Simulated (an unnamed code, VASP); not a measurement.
**Co in VASP and in the unnamed code**

```xyz
2
Lattice="2.7010 0.0000 0.0000 -1.3505 2.3391 0.0000 0.0000 0.0000 4.3842" Properties=species:S:1:pos:R:3 pbc="T T T"
Co    0.0000    1.5594    1.0960
Co    1.3505    0.7797    3.2881
```

Change from the starting cell: volume scaled by 1.25, PAW files.

Alike in both runs: task single point; functional PBE; k mesh 15 × 15 × 8; occupations fermi-dirac, width 0.08 eV; collinear spin.

|  | VASP | unnamed code |
| --- | --- | --- |
| version | VASP 6.6.1 | unnamed code |
| potentials or method | VASP PAW PBE potentials, release 64 (Co) | PAW with the unnamed code's default frozen-core files, scalar-relativistic |
| plane-wave cutoff (eV) | 520 | 420 |
| valence electrons in the cell | 18 | 34 |

|  | VASP | unnamed code | unnamed code less VASP |
| --- | --- | --- | --- |
| pressure (GPa) | -28.6 | -28.8 | -0.15 |
| traceless stress, the component that is largest in VASP (GPa) | -0.06 | -0.01 | +0.053 |
| net moment per atom (μB) | 1.76 | 1.78 | +0.021 |
| size of the moment on the site where the two differ most (μB) | 1.83 | 1.88 | +0.053 |

Site moments also hang on the region over which each program counts them. Both programs put the cell under strong tension, so it lies far from rest at this level. With one functional, cell and mesh, what is left measures potentials, basis and numerics. VASP's potentials hold 18 valence electrons a cell and the unnamed code's 34, so a difference there can come from the potentials and not from the codes.

Time and hardware:

|  | VASP | unnamed code |
| --- | --- | --- |
| wall time | not given | 14 s |
| run on | 1 core | 1 thread |
| processor | virtual AMD Turin | Intel Xeon Platinum 8275CL (Skylake/Cascade Lake) |
| launch command | `mpirun -np 1 vasp_std > vasp.out` | `dft run input.yaml --threads 1 --pin off --max-ram 3072MiB --backend cpu --events-out ev --progress --plain --runs-dir out` |

Each run was timed once on a host shared with other jobs, which can slow it. A run may also have computed things that aren't shown. The unnamed code was a development build. These times show the scale of the cost.
